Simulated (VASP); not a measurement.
# AlP in VASP: single point with PBE+D3(BJ)

Aim: the single point of AlP with PBE+D3(BJ).

All numbers are computed with VASP 6.6.1; they aren't measurements. Logs are shortened: lines on timing, memory, paths and dates and some standing lists are left out, and cuts for length are marked.

## Step 1: The cell of the first run

The cell holds a slab with vacuum, 4 atoms: a = 3.927 Å, b = 3.927 Å, c = 17.504 Å, α = 90.00°, β = 90.00°, γ = 120.00°.

## Step 2: Single point, PBE+D3(BJ) (layers slid over each other, then relaxed in part)

File INCAR:

```
PREC     = Accurate       # precision mode
ENCUT    = 400            # plane-wave cutoff, eV
EDIFF    = 1E-6           # SCF threshold, eV
ISMEAR   = 0              # smearing method
SIGMA    = 0.05           # smearing width, eV
LREAL    = False          # projectors in reciprocal space
LASPH    = True           # aspherical terms in the spheres
NELM     = 120            # most SCF steps
ALGO     = Normal         # electronic algorithm
ISIF     = 2              # what is computed and relaxed
LWAVE    = False          # write WAVECAR
LCHARG   = True           # write CHGCAR
LDIPOL   = True         
IDIPOL   = 3            
DIPOL    = 0.5 0.5 0.318
GGA      = PE             # functional
IVDW     = 12             # dispersion correction
LELF     = True           # ELF
LVHAR    = True         
LVACPOTAV= True         
NBANDS   = 16             # bands
GGA_COMPAT= False        
NELMDL   = -8
```

File KPOINTS:

```
regular mesh
0
Gamma
  9 9 1
```

File POSCAR:

```
AlP
1.0
    3.9268567194      0.0000000000      0.0000000000
   -1.9634283597      3.4007576761      0.0000000000
    0.0000000000      0.0000000000     17.5035401917
Al P
2 2
Direct
    0.3333333333      0.6666666667      0.2570908485
    0.3333333333      1.1666666667      0.3789882721
    0.6666666667      0.3333333334      0.2220184603
    0.0000000000      1.5000000000      0.4140388920
```

Potentials or basis: VASP PAW PBE potentials, release 64 (Al, P).

On the command line:

```
$ cat potpaw_PBE.64/Al/POTCAR potpaw_PBE.64/P/POTCAR > POTCAR
$ mpirun -np 1 vasp_std > vasp.out
```

OUTCAR:

```text
PREC = Accurate
   ENCUT = 400
   EDIFF = 1E-6
   ISMEAR = 0
   LREAL = False
   LASPH = True
   NELM = 120
   ISIF = 2
   GGA = PE
   IVDW = 12
   NELMDL = -8
 IVDW          = 12

 ion  position               nearest neighbor table
   1  0.333  0.667  0.257-   3 2.35   3 2.35   3 2.35   2 2.90   2 2.90   4 2.97
   2  0.333  0.167  0.379-   4 2.35   4 2.35   4 2.35   1 2.90   1 2.90   3 2.97
   3  0.667  0.333  0.222-   1 2.35   1 2.35   1 2.35   2 2.97
   4  0.000  0.500  0.414-   2 2.35   2 2.35   2 2.35   1 2.97

  LATTYP: Found a hexagonal cell.
 ALAT       =     3.9268567194
 C/A-ratio  =     4.4573921185

  Lattice vectors:

 A1 = (   3.9268567194,   0.0000000000,   0.0000000000)
 A2 = (  -1.9634283597,   3.4007576761,   0.0000000000)
 A3 = (   0.0000000000,   0.0000000000,  17.5035401917)

Analysis of symmetry for initial positions (statically):
=====================================================================
 Subroutine PRICEL returns:
 Original cell was already a primitive cell.

 Routine SETGRP: Setting up the symmetry group for a
 hexagonal supercell.

 Subroutine GETGRP returns: Found  2 space group operations
 (whereof  2 operations were pure point group operations)
 out of a pool of 24 trial point group operations.

The static configuration has the point symmetry C_1h.

Analysis of symmetry for dynamics (positions and initial velocities):
=====================================================================
 Subroutine PRICEL returns:
 Original cell was already a primitive cell.

 Routine SETGRP: Setting up the symmetry group for a
 hexagonal supercell.

 Subroutine GETGRP returns: Found  2 space group operations
 (whereof  2 operations were pure point group operations)
 out of a pool of 24 trial point group operations.

The dynamic configuration has the point symmetry C_1h.

 Subroutine INISYM returns: Found  2 space group operations
 (whereof  2 operations are pure point group operations),
 and found     1 'primitive' translations

----------------------------------------------------------------------------------------

                                     Primitive cell

  volume of cell :     233.7473

  direct lattice vectors                    reciprocal lattice vectors
     3.926856719  0.000000000  0.000000000     0.254656605  0.147026059  0.000000000
    -1.963428360  3.400757676  0.000000000     0.000000000  0.294052119  0.000000000
     0.000000000  0.000000000 17.503540192     0.000000000  0.000000000  0.057131300

  length of vectors
     3.926856719  3.926856719 17.503540192     0.294052119  0.294052119  0.057131300

  position of ions in fractional coordinates (direct lattice)
     0.333333333  0.666666667  0.257090848
     0.333333333  0.166666667  0.378988272
     0.666666667  0.333333333  0.222018460
     0.000000000  0.500000000  0.414038892

  ion indices of the primitive-cell ions
   primitive index   ion index
                 1           1
                 2           2
                 3           3
                 4           4

----------------------------------------------------------------------------------------

 KPOINTS: regular mesh

Automatic generation of k-mesh.
 Grid dimensions read from file:
 generate k-points for:    9    9    1

 Generating k-lattice:

  Cartesian coordinates                     Fractional coordinates (reciprocal lattice)
     0.028295178  0.016336229  0.000000000     0.111111111 -0.000000000  0.000000000
     0.000000000  0.032672458  0.000000000     0.000000000  0.111111111  0.000000000
     0.000000000  0.000000000  0.057131300     0.000000000  0.000000000  1.000000000

  Length of vectors
     0.032672458  0.032672458  0.057131300

  Shift w.r.t. Gamma in fractional coordinates (k-lattice)
     0.000000000  0.000000000  0.000000000

 Subroutine IBZKPT returns following result:
 ===========================================

 Found     25 irreducible k-points:

 Following reciprocal coordinates:
            Coordinates               Weight
  0.000000  0.000000  0.000000      1.000000
  0.111111  0.000000  0.000000      2.000000
  0.000000  0.111111  0.000000      4.000000
  0.222222  0.000000  0.000000      2.000000
  0.000000  0.222222  0.000000      4.000000
  0.333333  0.000000  0.000000      2.000000
[... 16 lines left out ...]
 -0.222222 -0.444444  0.000000      4.000000
  0.444444  0.333333  0.000000      4.000000
   k-points           NKPTS =     25   k-points in BZ     NKDIM =     25   number of bands    NBANDS=     16
   number of dos      NEDOS =    301   number of ions     NIONS =      4
   total plane-waves  NPLWV =  94080
   dimension x,y,z NGX =    28 NGY =   28 NGZ =  120
   dimension x,y,z NGXF=    56 NGYF=   56 NGZF=  240
   ions per type =               2   2
   NGX,Y,Z   is equivalent  to a cutoff of  11.85, 11.85, 11.40 a.u.
   NGXF,Y,Z  is equivalent  to a cutoff of  23.71, 23.71, 22.79 a.u.
 SYSTEM =  unknown system
   PREC   = accura    normal or accurate (medium, high low for compatibility)
   ISTART =      0    job   : 0-new  1-cont  2-samecut
   ICHARG =      2    charge: 1-file 2-atom 10-const
   ISPIN  =      1    spin polarized calculation?
   LNONCOLLINEAR =      F non collinear calculations
   LSORBIT =      F    spin-orbit coupling
   LASPH  =      T    aspherical Exc in radial PAW
   ENCUT  =  400.0 eV  29.40 Ry    5.42 a.u.   6.40  6.40 28.54*2*pi/ulx,y,z
   NELM   =    120;   NELMIN=  2; NELMDL= -8     # of ELM steps
   EDIFF  = 0.1E-05   stopping-criterion for ELM
   LREAL  =      F    real-space projection
   EDIFFG = 0.1E-04   stopping-criterion for IOM
   NSW    =      0    number of steps for IOM
   IBRION =     -1    ionic relax: 0-MD 1-quasi-New 2-CG
   NFREE  =      0    steps in history (QN), initial steepest desc. (CG)
   ISIF   =      2    stress and relaxation
   ISYM   =      2    0-nonsym 1-usesym 2-fastsym
   POTIM  = 0.5000    time-step for ionic-motion
   TEBEG  =    0.0;   TEEND  =   0.0 temperature during run
   PSTRESS=    0.0 pullay stress
   NELECT =      16.0000    total number of electrons
   NUPDOWN=      -1.0000    fix difference up-down
   EMIN   =  10.00;   EMAX   =-10.00  energy-range for DOS
   EFERMI =   0.00;   METHOD = LEGACY
   ISMEAR =     0;   SIGMA  =   0.05  broadening in eV -4-tet -1-fermi 0-gaus
   EFERMI_NEDOS =   21; number of points for ismear=-14 and -15
   IALGO  =     38    algorithm
   IMIX   =      4    mixing-type and parameters
     AMIX     =   0.40;   BMIX     =  1.00
     AMIX_MAG =   1.60;   BMIX_MAG =  1.00
  volume/ion in A,a.u.               =      58.44       394.35
  Fermi-wavevector in a.u.,A,eV,Ry     =   0.669678  1.265508  6.101784  0.448468
  Thomas-Fermi vector in A             =   1.744966
   LORBIT       =      0    0 simple, 1 ext, 2 COOP (PROOUT), +10 PAW based schemes
   GGA     = PE    functional components
   LHFCALC =     F    Hartree Fock is set to
   AEXX    =    0.0000 exact exchange contribution
   IVDW    =    12    specifies the selected vdW correction
   LEPSILON=     F    determine dielectric tensor
   LRPA    =     F    only Hartree local field effects (RPA)
 non-spin polarized calculation
 Gauss-broadening in eV      SIGMA  =   0.05
  energy-cutoff  :      400.00
  volume of cell :      233.75
 maximum number of plane-waves:      4285
 NGX is ok and might be reduce to    28
   NGX = 13   NGY = 13   NGZ = 57

 dipolmoment           0.000000      0.000000      0.000078 electrons x Angstroem

 number of electron      16.0000001 magnetization

 dipolmoment           0.000000      0.000000     -0.000058 electrons x Angstroem

 Free energy of the ion-electron system (eV)
  ---------------------------------------------------
  ext. energy  EPLUGINS =         0.00000000
  ---------------------------------------------------
  free energy    TOTEN  =       -18.92059075 eV

  energy without entropy =      -18.92059075  energy(sigma->0) =      -18.92059075

 E-fermi :  -1.6334     XC(G=0):  -3.9284

 val. band max:       -1.8545096091   @ k =  -0.2222   0.4444   0.0000
 cond. band min:      -0.9720678884   @ k =   0.4444   0.0000   0.0000
 fundamental gap:      0.8824417207
 Fermi energy:        -1.6333590493

 k-point     1 :       0.0000    0.0000    0.0000
  band No.  band energies     occupation
      1     -13.4151      2.00000
      2     -12.2801      2.00000
      3      -6.1495      2.00000
      4      -3.1535      2.00000
      5      -3.0182      2.00000
      6      -2.9463      2.00000
[... 8 lines left out ...]
     15       2.8018      0.00000
     16       3.3921      0.00000

 k-point     2 :       0.1111    0.0000    0.0000
  band No.  band energies     occupation
      1     -13.2943      2.00000
      2     -12.1831      2.00000
      3      -6.1181      2.00000
      4      -4.0595      2.00000
      5      -3.3485      2.00000
      6      -3.3369      2.00000
[... 8 lines left out ...]
     15       3.2310      0.00000
     16       3.2342      0.00000

 k-point     3 :       0.0000    0.1111    0.0000
  band No.  band energies     occupation
      1     -13.2971      2.00000
      2     -12.1794      2.00000
      3      -6.0794      2.00000
      4      -4.0651      2.00000
      5      -3.4544      2.00000
      6      -3.1568      2.00000
[... 8 lines left out ...]
     15       3.1407      0.00000
     16       3.4451      0.00000
[... 362 lines left out ...]
 k-point    23 :      -0.2222   -0.4444    0.0000
  band No.  band energies     occupation
      1     -11.8141      2.00000
      2     -11.1250      2.00000
      3      -7.6522      2.00000
      4      -7.0410      2.00000
      5      -5.4212      2.00000
      6      -4.9400      2.00000
[... 8 lines left out ...]
     15       4.9412      0.00000
     16       5.3220      0.00000

 k-point    24 :       0.4444    0.3333    0.0000
  band No.  band energies     occupation
      1     -11.7781      2.00000
      2     -11.1715      2.00000
      3      -7.7916      2.00000
      4      -6.7792      2.00000
      5      -5.6792      2.00000
      6      -4.8271      2.00000
[... 8 lines left out ...]
     15       5.0227      0.00000
     16       5.7121      0.00000

 [... further k-points ...]

------------------------ aborting loop because EDIFF is reached ----------------------------------------

 Edisp (eV)   -0.84255

 E8    (eV) :    -0.3680

  FORCE on cell =-STRESS in cart. coord.  units (eV):
  Direction    XX          YY          ZZ          XY          YZ          ZX
  --------------------------------------------------------------------------------------
  -------------------------------------------------------------------------------------
  Total      -2.03535    -2.11896    -0.04328     0.07241     2.09222     3.62383
  in kB     -13.95091   -14.52402    -0.29665     0.49632    14.34072    24.83885
  external pressure =       -9.59 kB  Pullay stress =        0.00 kB

 VOLUME and BASIS-vectors are now :
 -----------------------------------------------------------------------------
  energy-cutoff  :      400.00
  volume of cell :      233.75
      direct lattice vectors                 reciprocal lattice vectors
     3.926856719  0.000000000  0.000000000     0.254656605  0.147026059  0.000000000
    -1.963428360  3.400757676  0.000000000     0.000000000  0.294052119  0.000000000
     0.000000000  0.000000000 17.503540192     0.000000000  0.000000000  0.057131300

 POSITION                                       TOTAL-FORCE (eV/Angst)
 -----------------------------------------------------------------------------------
     -0.00000      2.26717      4.50000        -0.385908     -0.222804      0.004268
      0.98171      0.56679      6.63364         0.385702      0.222685     -0.005738
      1.96343      1.13359      3.88611        -0.833124     -0.481004      0.005142
     -0.98171      1.70038      7.24715         0.833330      0.481123     -0.003672
 -----------------------------------------------------------------------------------
    total drift:                                0.000004      0.000002      0.000288

  FREE ENERGIE OF THE ION-ELECTRON SYSTEM (eV)
  ---------------------------------------------------
  free  energy   TOTEN  =       -19.7631414778 eV

  energy  without entropy=      -19.7631414778  energy(sigma->0) =      -19.76314148

 vacuum level on the upper side and lower side of the slab         3.681         3.682
```

It took 94 s on 1 thread of Intel Xeon (Emerald Rapids), shared host; peak memory 0.31 GiB.

What came out:

```yaml
Free_energy: -19.7631 eV
Largest_force: 0.962 eV/Å
Band_gap_on_the_k_mesh: 0.88 eV (least direct gap 1.48 eV)
Dispersion_energy_per_atom: -0.211 eV
```

Forces in eV/Å, atoms in the order of the input:
```
Al  -0.386 -0.223  0.004
Al   0.386  0.223 -0.006
P   -0.833 -0.481  0.005
P    0.833  0.481 -0.004
```

Caveat: the cell differs from its parent crystal (layers slid over each other, then relaxed in part).
